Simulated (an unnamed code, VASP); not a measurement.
**One calculation of Ba2Mg, two programs**

INCAR

```
  PREC = Accurate
  ENCUT = 600
  EDIFF = 1E-6
  ISMEAR = 0
  SIGMA = 0.1
  LREAL = F
  LASPH = T
  NELM = 60
  ALGO = Normal
  ISIF = 3
  LWAVE = F
  LCHARG = F
  GGA = PE
  IBRION = 2
  NSW = 90
  EDIFFG = -0.04
```

Contents of KPOINTS:

```
Automatic mesh
0
Gamma
  6 6 4
```

The input POSCAR:

```
Ba2Mg
1.0
    4.5505814394      0.0000000000      0.0000000000
   -2.2752907197      3.9409191285      0.0000000000
    0.0000000000      0.0000000000      4.9134184977
Ba Mg
2 1
Direct
    0.3333333333      0.6666666667      0.5000000000
    0.6666666667      0.3333333333      0.5000000000
    0.0000000000      0.0000000000      0.0000000000
```

Input for the unnamed code:

```yaml
crystal:
  lattice:
    - [4.5505814394, 0.0, 0.0]
    - [-2.2752907197, 3.9409191285, 0.0]
    - [0.0, 0.0, 4.9134184977]
  atoms:
    - { symbol: Ba, position: [0.3333333333, 0.6666666667, 0.5] }
    - { symbol: Ba, position: [0.6666666667, 0.3333333333, 0.5] }
    - { symbol: Mg, position: [0.0, 0.0, 0.0] }
basis:
  ecutwfc: 420
kpoints:
  mp_grid: { grid: [6, 6, 4] }
hamiltonian:
  xc: pbe
scf:
  occupations: { method: gaussian, width: 0.1 }
  lower_state_search: "off"
output:
  forces: true
  stress: true
  eigenvalues: true
relax:
  adjacent_minimum: "off"
  f_tol: 0.04
  max_steps: 70
  cell: { stress_tol: 0.4 }
```

Alike in both runs: task relaxation of cell and atoms; functional PBE; k mesh 6 × 6 × 4; occupations gaussian, width 0.1 eV; no spin polarisation.

|  | VASP | unnamed code |
| --- | --- | --- |
| version | VASP 6.6.1 | unnamed code |
| potentials or method | VASP PAW PBE potentials, release 64 (Ba_sv, Mg), cutoff 600 eV | scalar-relativistic, plane waves, PAW |
| valence electrons in the cell | 22 | 30 |

|  | VASP | unnamed code | unnamed code less VASP |
| --- | --- | --- | --- |
| gap on the k mesh at the Fermi level, each at its own relaxed structure (eV) | none | none | - |
| relaxed volume (Å³/atom) | 44.88 | 44.73 | -0.154 |
| relaxed length of the cell vector where the two differ most in proportion (Å) | 6.391 | 6.375 | -0.0157 |

A gap of «none» marks a metal or a gap that the smearing closes. VASP's potentials hold 22 valence electrons a cell and the unnamed code's 30, so a difference there can come from the potentials and not from the codes.

Spin-orbit coupling is off throughout. Noted on VASP's run: the volume moved by over 15 %.

How long it took:

|  | unnamed code | VASP |
| --- | --- | --- |
| wall time | 40 s | not given |
| run on | 1 thread | 1 core |
| processor | Arm Neoverse V2 | Intel Xeon Platinum 8375C (Ice Lake) |
| launch command | `dft run input.yaml --threads 1 --pin off --max-ram 2560MiB --backend cpu --events-out ev --progress --plain --runs-dir out` | `mpirun -np 1 vasp_std > vasp.out` |

Each time is that of a single run on a host shared with other jobs, which can slow it. The unnamed code's time covers its whole relaxation, of 14 steps. The unnamed code was a development build. These times show the scale of the cost.
